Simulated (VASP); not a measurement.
Write the native input for VASP 6.6.1 that does the following.

| Property | Result |
| --- | --- |
| Task | relaxation of cell and atoms |
| Functional | PBE |
| Potentials or basis | VASP PAW PBE potentials, release 64 (Mg, S) |
| Cutoff | 600 eV |
| k mesh | 4 × 4 × 4 |
| Occupations | gaussian, width 0.1 eV |
| Spin | no spin polarisation |
| Dipole correction | no |
| Further INCAR settings | ALGO = Normal; EDIFF = 1e-06; IBRION = 2; EDIFFG = -0.04; NSW = 90; ISIF = 3 |

The structure of MgS lies in POSCAR:

```
MgS
1.0
    6.6177663500      0.0000000000      0.0000000000
    0.0000000000      6.6177663500      0.0000000000
    0.0000000000      0.0000000000      3.9085750900
Mg S
4 4
Direct
    0.6823628100      0.6823628100      0.0000000000
    0.8176371900      0.1823628100      0.5000000000
    0.3176371900      0.3176371900      0.0000000000
    0.1823628100      0.8176371900      0.5000000000
    0.8176371900      0.8176371900      0.5000000000
    0.6823628100      0.3176371900      0.0000000000
    0.1823628100      0.1823628100      0.5000000000
    0.3176371900      0.6823628100      0.0000000000
```

The cell was generated, and may not be a known phase.

The input as run:

INCAR

```
PREC     = Accurate       # precision mode
ENCUT    = 600            # plane-wave cutoff, eV
EDIFF    = 1E-6           # SCF threshold, eV
ISMEAR   = 0              # smearing method
SIGMA    = 0.1            # smearing width, eV
LREAL    = F              # projectors in reciprocal space
LASPH    = T              # aspherical terms in the spheres
NELM     = 100            # most SCF steps
ALGO     = Normal         # electronic algorithm
ISIF     = 3              # what is computed and relaxed
LWAVE    = F              # write WAVECAR
LCHARG   = F              # write CHGCAR
GGA      = PE             # functional
IBRION   = 2              # ionic algorithm
NSW      = 90             # ionic steps
EDIFFG   = -0.04          # ionic threshold
```

KPOINTS

```
Automatic mesh
0
Gamma
  4 4 4
```

Potentials or basis: VASP PAW PBE potentials, release 64 (Mg, S).

The run is started by

```sh
$ cat potpaw_PBE.64/Mg/POTCAR potpaw_PBE.64/S/POTCAR > POTCAR
$ mpirun -np 1 vasp_std > vasp.out
```

It gave:

| Property | Result |
| --- | --- |
| Relaxed volume | 24.03 Å³/atom |
| Relaxed cell | a = 6.880 Å, b = 6.880 Å, c = 4.062 Å, α = 90.00°, β = 90.00°, γ = 90.00° |
| Space group after relaxing (to 0.1 Å) | P4_2/mnm (No. 136) |
| Energy gained by relaxing | 69.9 meV/atom |
| Ionic steps | 9 |
| Pressure after relaxing | 0.1 GPa |
| Largest force after relaxing | 0.037 eV/Å |
| Band gap on the k mesh | 3.38 eV |

Run time: 6.4 min on 1 thread of Intel(R) Xeon(R) Platinum 8259CL CPU @ 2.50GHz (Skylake/Cascade Lake), on a shared host, peak memory 0.34 GiB.
